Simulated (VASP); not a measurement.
HgTe: single point with PBEsol

HgTe:

```
CELL_PARAMETERS angstrom
3.79034 0.00000 0.00000
0.00000 3.79034 0.00000
0.00000 0.00000 3.79034
ATOMIC_POSITIONS crystal
Hg 0.00000 0.00000 0.00000
Te 0.50000 0.50000 0.50000
```

```json
{
  "Program": "VASP 6.6.1",
  "Task": "single point",
  "Functional": "PBEsol",
  "Potentials or basis": "VASP PAW PBE potentials, release 64 (Hg, Te)",
  "Cutoff": "500 eV",
  "k mesh": "4 × 4 × 4",
  "Occupations": "fermi-dirac, width 0.02 eV",
  "Spin": "no spin polarisation"
}
```

```
Pressure               : -2.8 GPa
Band gap on the k mesh : zero (bands 9 and 10 overlap by 1.60 eV)
```

Levels at points of the mesh, in eV from the Fermi level:
| k point | band 6 | band 7 | band 8 | band 9 | band 10 | band 11 | band 12 | band 13 |
| --- | --- | --- | --- | --- | --- | --- | --- | --- |
| (0.00, 0.00, 0.00) | -5.83 | -2.08 | -0.86 | -0.86 | -0.86 | 5.70 | 5.70 | 9.81 |
| (0.50, 0.00, 0.00) | -5.81 | -5.13 | 0.69 | 0.69 | 2.57 | 3.11 | 5.75 | 5.75 |
| (0.50, 0.50, 0.00) | -5.58 | -4.03 | -4.03 | -2.66 | 0.65 | 6.80 | 6.80 | 7.68 |
| (0.50, 0.50, 0.50) | -5.58 | -1.44 | -1.44 | -1.44 | -0.92 | 1.34 | 1.34 | 1.34 |

Wall time 7.2 s on 1 thread of Intel Xeon 8481C (shared host), peak memory 0.16 GiB.

Caveat: the k points lie up to 0.41 Å⁻¹ apart, too coarse for converged energies and pressures of a metal; the structure was generated, so it needn't be the stable form of HgTe; the PAW data sets were made with another functional, which shifts forces and pressure a little; spin-orbit coupling is left out, which moves the levels of the heavy elements.
